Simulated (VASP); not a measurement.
Molecule: EuCl3NH3 (Eu(Cl)3(NH3)), in a box.

```
Eu Cl N H
1.0
    12.18000    0.00000    0.00000
     0.00000   12.18000    0.00000
     0.00000    0.00000   12.18000
Eu Cl N H
1 3 1 3
Direct
  0.53831 0.46161 0.53831
  0.63046 0.62403 0.63046
  0.37589 0.36946 0.63046
  0.63046 0.36946 0.37589
  0.41972 0.58020 0.41972
  0.36946 0.63046 0.46462
  0.46462 0.63046 0.36946
  0.36946 0.53530 0.36946
```

Base run:

- Program: VASP 6.6.1
- Functional: PBE
- Potentials or basis: VASP PAW PBE potentials, release 64 (Eu, Cl, N, H)
- Cutoff: 520 eV
- k mesh: 1 × 1 × 1
- Occupations: gaussian, width 0.01 eV
- Spin: collinear spin, ferromagnetic start
- Starting moments: [6.0, 0.0, 0.0, 0.0, 0.0, 0.0, 0.0, 0.0] μB
- Hubbard terms: Eu f U = 5.0 eV

Its results: gap between the frontier levels 0.95 eV; net moment 6.00 μB per cell; site moments Eu +6.08; Cl -0.07; N -0.01; H +0.00 μB; largest force 0.245 eV/Å.

Task: The run is repeated on the same cell with these changes: hubbard terms from Eu f U = 5.0 eV to none. What comes out?

Result: Gap between the frontier levels 0.01 eV; net moment 6.00 μB per cell; site moments Eu +6.13; Cl -0.09; N -0.01; H +0.00 μB; largest force 0.242 eV/Å.

The U term pushes filled and empty states of the shell apart.

Caveats: spin-orbit coupling is left out, which moves the levels of the heavy elements; without U or exact exchange the f levels are misplaced, which can close gaps and shift moments and volumes (some runs).

Wall-clock times with 8 atoms in the input: PBE+U single point, 10 min; PBE single point, 12 min. They ran on one MPI rank of Intel Xeon 6975P-C (Granite Rapids). Launch command: `mpirun -np 1 vasp_gam > vasp.out`. The times give a sense of scale, and aren't a controlled comparison. The hosts were shared, so the times are rough.
